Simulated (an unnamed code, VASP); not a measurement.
# One calculation of MgH, two programs

Contents of INCAR:

```
PREC = Accurate
ENCUT = 600
EDIFF = 1E-6
ISMEAR = 0
SIGMA = 0.1
LREAL = False
LASPH = True
NELM = 60
ALGO = Fast
ISIF = 3
LWAVE = False
LCHARG = False
GGA = PE
IBRION = 2
NSW = 90
EDIFFG = -0.025
```

The input KPOINTS:

```
regular mesh
0
Gamma
  14 14 14
```

File POSCAR:

```
MgH
1.0
    0.0000000000      2.2715131572      2.2715131572
    2.2715131572      0.0000000000      2.2715131572
    2.2715131572      2.2715131572      0.0000000000
Mg H
1 1
Direct
    0.0000000000      0.0000000000      0.0000000000
    0.5000000000      0.5000000000      0.5000000000
```

Input for the unnamed code:

```yaml
crystal:
  lattice:
    - [0.0, 2.2715131572, 2.2715131572]
    - [2.2715131572, 0.0, 2.2715131572]
    - [2.2715131572, 2.2715131572, 0.0]
  atoms:
    - { symbol: Mg, position: [0.0, 0.0, 0.0] }
    - { symbol: H, position: [0.5, 0.5, 0.5] }
basis:
  ecutwfc: 420
kpoints:
  mp_grid: { grid: [14, 14, 14] }
hamiltonian:
  xc: pbe
scf:
  occupations: { method: gaussian, width: 0.1 }
output:
  forces: true
  stress: true
  eigenvalues: true
relax:
  adjacent_minimum: "off"
  f_tol: 0.025
  max_steps: 70
  cell: { stress_tol: 0.12 }
```

Alike in both runs: task relaxation of cell and atoms; functional PBE; k mesh 14 × 14 × 14; occupations gaussian, width 0.1 eV; no spin polarisation.

|  | VASP | unnamed code |
| --- | --- | --- |
| version | VASP 6.6.1 | unnamed code |
| potentials or method | VASP PAW PBE potentials, release 64 (Mg, H) | scalar-relativistic, plane waves, PAW |
| plane-wave cutoff (eV) | 600 | 420 |
| valence electrons in the cell | 3 | 11 |

```csv
,VASP,unnamed code,unnamed code less VASP
"gap on the k mesh at the Fermi level, each at its own relaxed structure (eV)",none,none,-
relaxed volume (Å³/atom),11.72,11.77,+0.051
relaxed length of the cell vector where the two differ most in proportion (Å),3.212,3.217,+0.0046
```

A gap of «none» marks a metal or a gap that the smearing closes. VASP's potentials hold 3 valence electrons a cell and the unnamed code's 11, so a difference there can come from the potentials and not from the codes.

Noted on VASP's run: the relaxation stopped at its first step, so nothing moved.

Cost of the runs:

- unnamed code: 2.6 s of wall time on 2 threads of an Arm Neoverse V2, started by `dft run input.yaml --threads 2 --pin off --max-ram 5120MiB --backend cpu --events-out ev --progress --plain --runs-dir out`.

Each time is that of a single run on a shared host, so it is rough. The unnamed code's time covers its whole relaxation, of 3 steps. The unnamed code was a development build.
